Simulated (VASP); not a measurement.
Input of a VASP 6.6.1 run:

INCAR

```
  ALGO = Normal
  DIPOL = 0.5 0.5 0.500
  EDIFF = 1E-6
  EDIFFG = -0.02
  ENCUT = 520
  GGA = PS
  IBRION = 2
  IDIPOL = 3
  ISIF = 2
  ISMEAR = 0
  KPAR = 4
  LASPH = T
  LCHARG = F
  LDIPOL = T
  LREAL = F
  LWAVE = F
  NELM = 80
  NSW = 80
  PREC = Accurate
  SIGMA = 0.1
```

KPOINTS

```
k-points
0
Gamma
  9 9 1
```

POSCAR

```
YbSe
1.0
    4.0510363914      0.0000000000      0.0000000000
    0.0000000000      4.0510363914      0.0000000000
    0.0000000000      0.0000000000     23.5935459095
Yb Se
4 4
Direct
    0.0000000000      0.0000000000      0.3178835445
    0.5000000000      0.5000000000      0.4392945148
    0.0000000000      0.0000000000      0.5607054852
    0.5000000000      0.5000000000      0.6821164555
    0.5000000000      0.5000000000      0.3178835445
    0.0000000000      0.0000000000      0.4392945148
    0.5000000000      0.5000000000      0.5607054852
    0.0000000000      0.0000000000      0.6821164555
```

Potentials or basis: VASP PAW PBE potentials, release 64 (Yb, Se).

The run is started by

```console
$ cat potpaw_PBE.64/Yb/POTCAR potpaw_PBE.64/Se/POTCAR > POTCAR
$ mpirun -np 4 vasp_std > vasp.out
```

Problem. Predict the band gap on the k mesh.

Solution. Zero (bands 60 and 61 overlap by 0.05 eV).

Final structure:
```
Yb Se
1.0
     4.05104    0.00000    0.00000
     0.00000    4.05104    0.00000
     0.00000    0.00000   23.59355
Yb Se
4 4
Cartesian
  0.0000 0.0000 7.6102
  2.0255 2.0255 10.3365
  0.0000 0.0000 13.2571
  2.0255 2.0255 15.9833
  2.0255 2.0255 7.4016
  0.0000 0.0000 10.3919
  2.0255 2.0255 13.2016
  0.0000 0.0000 16.1919
```

Caveat: spin-orbit coupling is left out, which moves the levels of the heavy elements. Spin polarisation is off, so any magnetic state and its effect on volume and gap are missing.

Run time: the PBEsol relaxation behind this (8 atoms in its input) needed 3 h (wall time) on 4 MPI ranks of Intel Xeon Platinum 8559C (Emerald Rapids). The host was shared, so the time is rough.
